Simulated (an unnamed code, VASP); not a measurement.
WSe2 in VASP and in the unnamed code

The input INCAR:

```
SYSTEM = WSe2
PREC = Accurate
ENCUT = 520
EDIFF = 1E-6
ISMEAR = 0
SIGMA = 0.05
LREAL = .FALSE.
LASPH = .TRUE.
NELM = 80
ALGO = Normal
ISIF = 2
LWAVE = .FALSE.
LCHARG = .FALSE.
GGA = PE
NBANDS = 35
```

Contents of KPOINTS:

```
regular mesh
0
G
  9 9 2
  0 0 0
```

Contents of POSCAR:

```
WSe2
1.0
   -3.3206937274      0.0000000000      0.0000000000
   -1.6603468637     -2.8758051261      0.0000000000
   -4.1507011246     -2.3964084116     15.2573262715
W Se
2 4
Direct
    0.2875018333      0.2875018333      0.0550000000
    0.2041851667      0.2041851667      0.5550000000
   -0.0375017689     -0.0375017689      0.4450199235
   -0.1208184356     -0.1208184356      0.9450199235
   -0.2207945644     -0.2207945644      0.6649800765
    0.5291887689      0.5291887689      0.1649800765
```

Input for the unnamed code:

```yaml
crystal:
  lattice:
    - [-3.3206937274, 0.0, 0.0]
    - [-1.6603468637, -2.8758051261, 0.0]
    - [-4.1507011246, -2.3964084116, 15.2573262715]
  atoms:
    - { symbol: W, position: [0.2875018333, 0.2875018333, 0.055] }
    - { symbol: W, position: [0.2041851667, 0.2041851667, 0.555] }
    - { symbol: Se, position: [-0.0375017689, -0.0375017689, 0.4450199235] }
    - { symbol: Se, position: [-0.1208184356, -0.1208184356, 0.9450199235] }
    - { symbol: Se, position: [-0.2207945644, -0.2207945644, 0.6649800765] }
    - { symbol: Se, position: [0.5291887689, 0.5291887689, 0.1649800765] }
basis:
  ecutwfc: 420
kpoints:
  mp_grid: { grid: [9, 9, 2] }
hamiltonian:
  xc: pbe
scf:
  occupations: { method: gaussian, width: 0.05 }
output:
  forces: true
  stress: true
  eigenvalues: true
  write_density: true
  write_potential: true
  elf: true
  volumetric_format: npy
```

Alike in both runs: task single point; functional PBE; k mesh 9 × 9 × 2; occupations gaussian, width 0.05 eV; no spin polarisation.

```csv
,VASP,unnamed code
version,VASP 6.6.1,unnamed code
potentials or method,"VASP PAW PBE potentials, release 64 (W_sv, Se)","scalar-relativistic, plane waves, PAW"
plane-wave cutoff (eV),520,420
valence electrons in the cell,52,92
```

VASP gave:

```
gap on the k mesh at the Fermi level (eV)                     : none
pressure (GPa)                                                : 4.0
traceless stress, the component that is largest in VASP (GPa) : 2.83
rms of the force components (eV/Å)                            : 1.197
```

Question: Estimate the unnamed code's values.

Answer: gap on the k mesh at the Fermi level (eV): none; pressure (GPa): 3.8; traceless stress, the component that is largest in VASP (GPa): 2.77; rms of the force components (eV/Å): 1.187.

Atom by atom the forces differ by 0.022 eV/Å (rms over components). A gap of «none» marks a metal or a gap that the smearing closes. The functional is the same, so the differences come from potentials, cutoffs and numerics. VASP's potentials hold 52 valence electrons a cell and the unnamed code's 92, so a difference there can come from the potentials and not from the codes.

Neither program's run includes spin-orbit coupling.

How long it took:

|  | VASP | unnamed code |
| --- | --- | --- |
| wall time | not given | 25 s |
| run on | 1 core | 2 threads |
| processor | Intel Xeon 6975P-C (Granite Rapids) | Intel Xeon at 2.7 GHz |
| launch command | `mpirun -np 1 vasp_std > vasp.out` | `dft run input.yaml --threads 2 --pin off --max-ram 5120MiB --backend cpu --events-out ev --progress --plain --runs-dir out` |

Each time is that of a single run on a shared host, so it is rough. A time includes anything else that the run computed. The unnamed code was a development build. These times show the scale of the cost.
